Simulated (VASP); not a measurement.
Li:

```
CELL_PARAMETERS angstrom
0.00000 2.21000 2.21000
2.21000 0.00000 2.21000
2.21000 2.21000 0.00000
ATOMIC_POSITIONS crystal
Li 0.00000 0.00000 0.00000
```

This isn't the form of Li at room conditions, which is bcc.

| Item | Value |
| --- | --- |
| Program | VASP 6.6.1 |
| Task | relaxation of cell and atoms |
| Functional | PBEsol |
| Potentials or basis | VASP PAW PBE potentials, release 64 (Li_sv) |
| Cutoff | 750 eV |
| k mesh | 9 × 9 × 9 |
| Occupations | fermi-dirac, width 0.1 eV |
| Spin | no spin polarisation |

At the start: pressure -0.9 GPa; volume 21.59 Å³/atom.

Where does the relaxation end?

Over 3 steps the energy falls by 4.5 meV/atom and the volume is 20.08 Å³/atom (-7.0 %); space group Fm-3m (No. 225, to 0.1 Å) before and after.

The path:
```csv
step,energy change (eV),largest force (eV/Å),pressure (GPa),volume (Å³)
1,0.0000,0.0000,-0.92,21.59
2,-0.0019,0.0000,-0.71,21.20
3,-0.0045,0.0000,0.00,20.08
```

Final structure:
```
CELL_PARAMETERS angstrom
0.00000 2.15742 2.15742
2.15742 0.00000 2.15742
2.15742 2.15742 0.00000
ATOMIC_POSITIONS crystal
Li 0.00000 0.00000 0.00000
```

Caveat: the PAW data sets were made with another functional, which shifts forces and pressure a little.

The PBEsol cell relaxation behind this took 16 s of wall time on one MPI rank of Intel Xeon Platinum 8488C (Sapphire Rapids). Launch command: `mpirun -np 1 vasp_std > vasp.out`. The host was shared with other jobs.
